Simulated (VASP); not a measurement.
Here is a VASP 6.6.1 calculation.

The input INCAR:

```
ALGO = Fast
EDIFF = 1E-7
ENCUT = 520
GGA = PE
ISIF = 2
ISMEAR = 0
ISPIN = 2
LASPH = T
LCHARG = F
LDAU = T
LDAUJ = 0 0
LDAUL = 3 -1
LDAUPRINT = 1
LDAUTYPE = 2
LDAUU = 7.1 0
LMAXMIX = 6
LORBIT = 11
LREAL = F
LWAVE = F
MAGMOM = 7.74 0
NBANDS = 23
NELM = 150
PREC = Accurate
SIGMA = 0.05
```

KPOINTS

```
k-points
0
Gamma
  6 6 6
```

POSCAR

```
CmSe
1.0
    0.0000000000      3.3109211643      3.3109211643
    3.3109211643      0.0000000000      3.3109211643
    3.3109211643      3.3109211643      0.0000000000
Cm Se
1 1
Direct
    0.0000000000      0.0000000000      0.0000000000
    0.2500000000      0.2500000000      0.2500000000
```

Potentials or basis: VASP PAW PBE potentials, release 64 (Cm, Se).

Launch:

```bash
$ cat potpaw_PBE.64/Cm/POTCAR potpaw_PBE.64/Se/POTCAR > POTCAR
$ mpirun -np 1 vasp_std > vasp.out
```

Task: What does it give for the site moments?

Result: Cm +7.25; Se -0.07 μB.

Task: What does it give for the pressure?

Result: 0.0 GPa.

Task: Predict the net moment.

Result: 7.92 μB per cell.

Eigenvalues of the final occupation matrices:
```csv
site,spin,trace,eigenvalues
site 1 f,1,6.98,1.00 1.00 1.00 1.00 1.00 1.00 1.00
site 1 f,2,0.03,0.00 0.00 0.00 0.00 0.00 0.00 0.01
```

Caveat: the magnetic or orbital state may not be the lowest; spin-orbit coupling is left out, which moves the levels of the heavy elements.

Time and hardware: the PBE+U single point behind this (2 atoms in its input) took 60 s of wall time on one MPI rank of Intel Xeon 6975P-C (Granite Rapids). The host was shared, so the time is rough.
